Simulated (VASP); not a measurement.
# I (Fmmm) in VASP: elastic constants with PBEsol

Aim: the elastic constants of I with PBEsol.

Program: VASP 6.6.1. These are calculated values, not measurements. Logs are shortened: lines on timing, memory, paths and dates and some standing lists are left out, and cuts for length are marked.

### 1 The cell of the first run

The structure is orthorhombic, space group Fmmm (No. 69). Conventional cell: a = 4.384 Å, b = 4.731 Å, c = 7.820 Å, α = 90.00°, β = 90.00°, γ = 90.00°. Within 4.2 Å of I (site symmetry mmm) lie 4 I at 3.23 Å.

### 2 Elastic constants, PBEsol

Input file INCAR:

```
PREC = Accurate
ENCUT = 600
EDIFF = 1E-8
ISMEAR = -1
SIGMA = 0.05
LREAL = False
LASPH = True
NELM = 80
ALGO = Normal
ISIF = 3
LWAVE = False
LCHARG = True
GGA = PS
IBRION = 6
NFREE = 2
POTIM = 0.015
NSW = 1
```

Input file KPOINTS:

```
regular mesh
0
Gamma
  7 7 7
```

Input file POSCAR:

```
I
1.0
    0.0000000000      2.3656004428      3.9098401324
    2.1922454667      0.0000000000      3.9098401324
    2.1922454667      2.3656004428      0.0000000000
I
1
Direct
    0.0000000000      0.0000000000      0.0000000000
```

Potentials or basis: VASP PAW PBE potentials, release 64 (I).

On the command line:

```console
$ cat potpaw_PBE.64/I/POTCAR > POTCAR
$ mpirun -np 1 vasp_std > vasp.out
```

OUTCAR:

```text
PREC = Accurate
   ENCUT = 600
   EDIFF = 1E-8
   ISMEAR = -1
   LREAL = False
   LASPH = True
   NELM = 80
   ISIF = 3
   GGA = PS
   IBRION = 6
   NFREE = 2
   POTIM = 0.015
   NSW = 1

 ion  position               nearest neighbor table
   1  0.000  0.000  0.000-

  LATTYP: Found a face centered orthorhombic cell.
 ALAT       =     4.3844909334
 B/A-ratio  =     1.0790764441
 C/A-ratio  =     1.7834864717

  Lattice vectors:

 A1 = (   0.0000000000,   2.3656004428,   3.9098401324)
 A2 = (   2.1922454667,   0.0000000000,   3.9098401324)
 A3 = (   2.1922454667,   2.3656004428,   0.0000000000)

Analysis of symmetry for initial positions (statically):
=====================================================================
 Subroutine PRICEL returns:
 Original cell was already a primitive cell.

 Routine SETGRP: Setting up the symmetry group for a
 face centered orthorhombic supercell.

 Subroutine GETGRP returns: Found  8 space group operations
 (whereof  8 operations were pure point group operations)
 out of a pool of  8 trial point group operations.

The static configuration has the point symmetry D_2h.

Analysis of symmetry for dynamics (positions and initial velocities):
=====================================================================
 Subroutine PRICEL returns:
 Original cell was already a primitive cell.

 Routine SETGRP: Setting up the symmetry group for a
 face centered orthorhombic supercell.

 Subroutine GETGRP returns: Found  8 space group operations
 (whereof  8 operations were pure point group operations)
 out of a pool of  8 trial point group operations.

The dynamic configuration has the point symmetry D_2h.

 Subroutine INISYM returns: Found  8 space group operations
 (whereof  8 operations are pure point group operations),
 and found     1 'primitive' translations

----------------------------------------------------------------------------------------

                                     Primitive cell

  volume of cell :      40.5527

  direct lattice vectors                    reciprocal lattice vectors
     0.000000000  2.365600443  3.909840132    -0.228076649  0.211362828  0.127882467
     2.192245467  0.000000000  3.909840132     0.228076649 -0.211362828  0.127882467
     2.192245467  2.365600443  0.000000000     0.228076649  0.211362828 -0.127882467

  length of vectors
     4.569782852  4.482498193  3.225214046     0.336224818  0.336224818  0.336224818

  position of ions in fractional coordinates (direct lattice)
     0.000000000  0.000000000  0.000000000

  ion indices of the primitive-cell ions
   primitive index   ion index
                 1           1

----------------------------------------------------------------------------------------

 KPOINTS: regular mesh

Automatic generation of k-mesh.
 Grid dimensions read from file:
 generate k-points for:    7    7    7

 Generating k-lattice:

  Cartesian coordinates                     Fractional coordinates (reciprocal lattice)
    -0.032582378  0.030194690  0.018268924     0.142857143  0.000000000  0.000000000
     0.032582378 -0.030194690  0.018268924     0.000000000  0.142857143  0.000000000
     0.032582378  0.030194690 -0.018268924     0.000000000  0.000000000  0.142857143

  Length of vectors
     0.048032117  0.048032117  0.048032117
[... 94 lines left out ...]

 number of electron       6.9999999 magnetization

 Free energy of the ion-electron system (eV)
  ---------------------------------------------------
  ext. energy  EPLUGINS =         0.00000000
  ---------------------------------------------------
  free energy    TOTEN  =        -1.61313992 eV

  energy without entropy =       -1.60702247  energy(sigma->0) =       -1.61008119

------------------------ aborting loop because EDIFF is reached ----------------------------------------

  FORCE on cell =-STRESS in cart. coord.  units (eV):
  Direction    XX          YY          ZZ          XY          YZ          ZX
  --------------------------------------------------------------------------------------
  -------------------------------------------------------------------------------------
  Total       -0.3907036     -0.5143489     -0.0788195     -0.0000000      0.0000000      0.0000000
  in kB      -15.4361316    -20.3211771     -3.1140433     -0.0000000      0.0000000      0.0000000
  external PRESSURE =     -12.9571173 kB  Pullay stress =       0.0000000 kB
[... 86 lines left out ...]
  FREE ENERGIE OF THE ION-ELECTRON SYSTEM (eV)
  ---------------------------------------------------
  free  energy   TOTEN  =        -1.6175610530 eV

  energy  without entropy=       -1.6107098034  energy(sigma->0) =       -1.61413543

[... ionic steps 4 to 16 ...]

--------------------------------------- Ionic step       17  -------------------------------------------

 number of electron       7.0000000 magnetization

------------------------ aborting loop because EDIFF is reached ----------------------------------------
[... 65 lines left out ...]
--------------------------------------- Ionic step       19  -------------------------------------------

 number of electron       7.0000000 magnetization

 Free energy of the ion-electron system (eV)
  ---------------------------------------------------
  ext. energy  EPLUGINS =         0.00000000
  ---------------------------------------------------
  free energy    TOTEN  =        -1.61314030 eV

  energy without entropy =       -1.60702286  energy(sigma->0) =       -1.61008158

 E-fermi :   3.2711     XC(G=0):  -8.4441

 val. band max:        3.2689900935   @ k =  -0.4286   0.2857   0.1429
 cond. band min:       3.3346078215   @ k =   0.4286   0.1429   0.1429
 fundamental gap:      0.0656177280
 Fermi energy:         3.2710737510

 k-point     1 :       0.0000    0.0000    0.0000
  band No.  band energies     occupation
      1     -10.5308      2.00000
      2       1.4456      2.00000
      3       4.1428      0.00000
      4       4.4335      0.00000
      5       7.7503      0.00000
      6      10.8420      0.00000
      7      11.4773      0.00000
[... 221 lines left out ...]
 k-point    24 :       0.2857    0.1429    0.1429
  band No.  band energies     occupation
      1     -10.1015      2.00000
      2       1.2180      2.00000
      3       2.8038      1.99983
      4       2.9886      1.99298
      5       9.1500      0.00000
      6      12.7744      0.00000
      7      12.8304      0.00000

 [... further k-points ...]

------------------------ aborting loop because EDIFF is reached ----------------------------------------

  FORCE on cell =-STRESS in cart. coord.  units (eV):
  Direction    XX          YY          ZZ          XY          YZ          ZX
  --------------------------------------------------------------------------------------
  -------------------------------------------------------------------------------------
  Total       -0.3907261     -0.5143788     -0.0788359      0.0000000      0.0000000      0.0000000
  in kB      -15.4370202    -20.3223571     -3.1146912      0.0000000      0.0000000      0.0000000
  external PRESSURE =     -12.9580228 kB  Pullay stress =       0.0000000 kB
[... 16 lines left out ...]
  FREE ENERGIE OF THE ION-ELECTRON SYSTEM (eV)
  ---------------------------------------------------
  free  energy   TOTEN  =        -1.6131403040 eV

  energy  without entropy=       -1.6070228552  energy(sigma->0) =       -1.61008158

 INTERNAL STRAIN TENSORS FROM STRAINED CELLS
 ============================================

 INTERNAL STRAIN TENSOR FOR ION    1 for displacements in x,y,z  (eV/Angst):
          X           Y           Z          XY          YZ          ZX
  --------------------------------------------------------------------------------
  x     0.00000    -0.00000    -0.00000     0.00000     0.00000    -0.00000
  y    -0.00000     0.00000     0.00000     0.00000     0.00000    -0.00000
  z     0.00000     0.00000     0.00000     0.00000     0.00000     0.00000

 INTERNAL STRAIN TENSORS FROM DISPLACED ATOMS
 ============================================

 INTERNAL STRAIN TENSOR FOR ION    1 for displacements in x,y,z  (eV/Angst):
          X           Y           Z          XY          YZ          ZX
  --------------------------------------------------------------------------------
  x     0.00000     0.00000     0.00000     0.00000     0.00000     0.00000
  y     0.00000     0.00000     0.00000     0.00000     0.00000     0.00000
  z     0.00000     0.00000     0.00000     0.00000     0.00000     0.00000

 Eigenvectors and eigenvalues of the dynamical matrix
 ----------------------------------------------------

   1 f  =    0.000000 THz     0.000000 2PiTHz    0.000000 cm-1     0.000000 meV
             X         Y         Z           dx          dy          dz
      0.000000  0.000000  0.000000     1.000000    0.000000    0.000000

   2 f  =    0.000000 THz     0.000000 2PiTHz    0.000000 cm-1     0.000000 meV
             X         Y         Z           dx          dy          dz
      0.000000  0.000000  0.000000     0.000000    0.000000    1.000000

   3 f/i=    0.000000 THz     0.000000 2PiTHz    0.000000 cm-1     0.000000 meV
             X         Y         Z           dx          dy          dz
      0.000000  0.000000  0.000000     0.000000    1.000000    0.000000

--------------------------------------------------------------------------------------------------------

 ELASTIC MODULI CONTR FROM IONIC RELAXATION (kBar)
 Direction    XX          YY          ZZ          XY          YZ          ZX
 --------------------------------------------------------------------------------
 XX           0.0000      0.0000      0.0000      0.0000      0.0000      0.0000
 YY           0.0000      0.0000      0.0000      0.0000      0.0000      0.0000
 ZZ           0.0000      0.0000      0.0000      0.0000      0.0000      0.0000
 XY           0.0000      0.0000      0.0000      0.0000      0.0000      0.0000
 YZ           0.0000      0.0000      0.0000      0.0000      0.0000      0.0000
 ZX           0.0000      0.0000      0.0000      0.0000      0.0000      0.0000
 --------------------------------------------------------------------------------

 TOTAL ELASTIC MODULI (kBar)
 Direction    XX          YY          ZZ          XY          YZ          ZX
 --------------------------------------------------------------------------------
 XX         520.9486    453.4040      0.5331      0.0000      0.0000      0.0000
 YY         453.4040    683.2731    -17.6214      0.0000      0.0000      0.0000
 ZZ           0.5331    -17.6214     65.8067      0.0000      0.0000      0.0000
 XY           0.0000      0.0000      0.0000    175.4753      0.0000      0.0000
 YZ           0.0000      0.0000      0.0000      0.0000     38.3897      0.0000
 ZX           0.0000      0.0000      0.0000      0.0000      0.0000     33.1561
 --------------------------------------------------------------------------------
```

It took 10 min on 1 thread of Intel Xeon 8259CL, shared host; peak memory 0.23 GiB.

What came out:

```
Voigt bulk modulus : 23 GPa
```

Elastic tensor in Voigt notation (GPa, in the Cartesian axes of the cell as first typed):
```
51 44 -1  0  0  0
44 66 -3  0  0  0
-1 -3  6  0  0  0
 0  0  0  4  0  0
 0  0  0  0  3  0
 0  0  0  0  0 18
```

Clamped-ion elastic tensor (GPa):
```
51 44 -1  0  0  0
44 66 -3  0  0  0
-1 -3  6  0  0  0
 0  0  0  4  0  0
 0  0  0  0  3  0
 0  0  0  0  0 18
```

Pressure term: the pressures along x, y and z are −1.5, −2.0 and −0.31 GPa, from OUTCAR's first "in kB" line. With IBRION = 6, VASP's tables follow a convention in which the nine constants of the upper-left block (C11, C12, …, C33) lack the cell's pressure, while stability, moduli and sound speeds follow from the slopes of stress against strain, which include it. So each of those nine had the mean of the pressures along its two axes added, and the others, such as C44, are unchanged. For a stress that isn't hydrostatic this is approximate, and the constants may still be off by about 1.7 GPa. That makes C11 51 GPa in place of 52, and the Voigt bulk modulus 23 GPa in place of 24. The table in the OUTCAR excerpt is as VASP printed it.

Caveat: the cell is under stress, which shifts elastic constants; the PAW data sets were made with another functional, which shifts forces and pressure a little; spin-orbit coupling is left out, which moves the levels of the heavy elements.
